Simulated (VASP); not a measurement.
Runs of VASP 6.6.1 on Li2Se. Symmetry: Fm-3m, No. 225, cubic system. The conventional cell has a = 5.987 Å, b = 5.987 Å, c = 5.987 Å, α = 90.00°, β = 90.00°, γ = 90.00°. Within 3.4 Å of Se (site symmetry m-3m) lie 8 Li at 2.59 Å. Within 3.4 Å of Li (site symmetry -43m) lie 4 Se at 2.59 Å and 6 Li at 2.99 Å. 

```csv
level,k mesh,cutoff (eV),smearing,grid for exact exchange (PRECFOCK),share of exact exchange,screening parameter,gap on the mesh (eV),pressure (GPa)
PBE,3 × 3 × 3,750,gaussian 0.01 eV,-,-,-,3.41,0.6
PBE-based screened hybrid with 20 % exact exchange,4 × 4 × 4,650,gaussian 0.01 eV,Normal,0.2,0.5 1/Å,3.30,-0.1
PBE-based screened hybrid with 5 % exact exchange,4 × 4 × 4,650,gaussian 0.01 eV,Normal,0.05,0.2078 1/Å,3.13,0.1
PBE,6 × 6 × 6,750,methfessel-paxton 0.418 eV,-,-,-,2.97,0.2
PBE,4 × 4 × 4,750,gaussian 0.01 eV,-,-,-,2.96,0.3
PBE,6 × 6 × 6,750,methfessel-paxton 0.2 eV,-,-,-,2.97,0.3
PBE,6 × 6 × 6,750,tetrahedron,-,-,-,2.97,0.3
PBE-based screened hybrid with 10 % exact exchange,4 × 4 × 4,650,gaussian 0.01 eV,Normal,0.1,0.5 1/Å,3.13,0.1
PBE,2 × 2 × 2,750,gaussian 0.01 eV,-,-,-,(a),(b)
PBE,6 × 6 × 6,750,gaussian 0.01 eV,-,-,-,2.97,0.3
PBE+D4,6 × 6 × 6,750,gaussian 0.01 eV,-,-,-,2.97,-0.9
```

Alike in all rows: task single point; potentials or basis VASP PAW PBE potentials, release 64 (Se, Li_sv); no spin polarisation; cell as given.

Q: Estimate the missing entries.

A: (a) 2.86; (b) 2.9.

Caveats: some runs use coarse meshes; the structure was generated, so it needn't be the stable form of Li2Se; the PAW data sets were made with another functional, which shifts forces and pressure a little (at least some runs); an odd mesh through Γ misses points on the zone boundary, where band edges can lie (at least some runs).

A k mesh can miss the band edges, and the runs leave out spin-orbit coupling on Se.

Run times: 11 timed runs behind this (inputs of 3 atoms) took 21 s to 11 min of wall time each (median 47 s), on one MPI rank of Intel Xeon 8259CL. Among them: PBE single point (7 runs), 21 to 48 s each; PBE+D4 single point, 49 s. Launch command: `mpirun -np 1 vasp_std > vasp.out`. The times give a sense of scale, and aren't a controlled comparison. The hosts were shared with other jobs.
